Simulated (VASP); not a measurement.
The system is SnSe.

```
CELL_PARAMETERS angstrom
11.51040 0.00000 0.00000
0.00000 4.17329 0.00000
0.00000 0.00000 4.31767
ATOMIC_POSITIONS crystal
Sn 0.62031 0.75000 0.41306
Sn 0.87969 0.25000 0.91306
Sn 0.37969 0.25000 0.58694
Sn 0.12031 0.75000 0.08694
Se 0.14275 0.25000 0.52205
Se 0.64275 0.25000 0.97795
Se 0.35725 0.75000 0.02205
Se 0.85725 0.75000 0.47795
```

- Program: VASP 6.6.1
- Task: relaxation of cell and atoms
- Functional: r2SCAN
- Dispersion: rVV10
- Potentials or basis: VASP PAW PBE potentials, release 64 (Sn_d, Se)
- Cutoff: 600 eV
- k mesh: 2 × 6 × 6
- Occupations: fermi-dirac, width 0.03 eV
- Spin: no spin polarisation

At the start: pressure 1.3 GPa; volume 25.93 Å³/atom.

Question: Where does the relaxation end?

Answer: Over 36 steps the energy falls by 11.2 meV/atom and the volume is 27.36 Å³/atom (+5.5 %); space group Pnma (No. 62, to 0.1 Å) before and after.

The path:
```csv
step,energy change (eV),largest force (eV/Å),pressure (GPa),volume (Å³)
1,0.0000,0.1397,1.34,207.40
2,-0.0278,0.2216,-0.36,213.99
3,-0.0280,0.2156,-0.23,213.50
4,-0.0452,0.1652,-0.15,214.42
5,-0.0676,0.0981,0.13,216.75
6,-0.0683,0.1213,0.20,217.23
7,-0.0754,0.0378,-0.17,220.02
8,-0.0758,0.0535,-0.11,219.49
9,-0.0783,0.0597,0.02,219.08
10,-0.0805,0.0816,0.34,218.12
11,-0.0814,0.0746,0.30,218.28
12,-0.0836,0.0536,0.18,218.76
13,-0.0846,0.0313,-0.06,219.70
14,-0.0847,0.0332,0.00,219.46
15,-0.0852,0.0336,-0.01,219.46
16,-0.0861,0.0352,-0.03,219.45
17,-0.0863,0.0376,-0.06,219.43
18,-0.0865,0.0366,-0.05,219.43
19,-0.0869,0.0272,-0.03,219.22
20,-0.0872,0.0268,0.01,218.91
21,-0.0874,0.0229,-0.01,218.86
22,-0.0877,0.0198,-0.07,218.69
23,-0.0879,0.0157,0.00,218.38
24,-0.0880,0.0148,0.03,218.24
25,-0.0880,0.0138,0.09,217.97
26,-0.0880,0.0150,0.04,218.15
27,-0.0881,0.0156,0.04,218.16
28,-0.0884,0.0200,0.03,218.19
29,-0.0887,0.0294,0.00,218.25
30,-0.0889,0.0240,0.02,218.28
31,-0.0891,0.0163,0.03,218.33
32,-0.0892,0.0127,0.07,218.42
33,-0.0892,0.0090,0.05,218.39
34,-0.0894,0.0084,0.02,218.60
35,-0.0895,0.0073,-0.03,218.92
36,-0.0895,0.0092,0.00,218.84
```

Final structure:
```
CELL_PARAMETERS angstrom
11.59774 0.00000 0.00000
0.00000 4.13407 0.00000
0.00000 0.00000 4.56436
ATOMIC_POSITIONS crystal
Sn 0.61863 0.75000 0.38819
Sn 0.88137 0.25000 0.88819
Sn 0.38137 0.25000 0.61181
Sn 0.11863 0.75000 0.11181
Se 0.14717 0.25000 0.51127
Se 0.64717 0.25000 0.98873
Se 0.35283 0.75000 0.01127
Se 0.85283 0.75000 0.48873
```

Caveat: the PAW data sets were made with another functional, which shifts forces and pressure a little.

Cost: the VASP run behind this (8 atoms in its input) needed 1.9 h on 4 MPI ranks of Intel Xeon 6975P-C (Granite Rapids). Command: `mpirun -np 4 vasp_std > vasp.out`. The host was shared with other jobs.
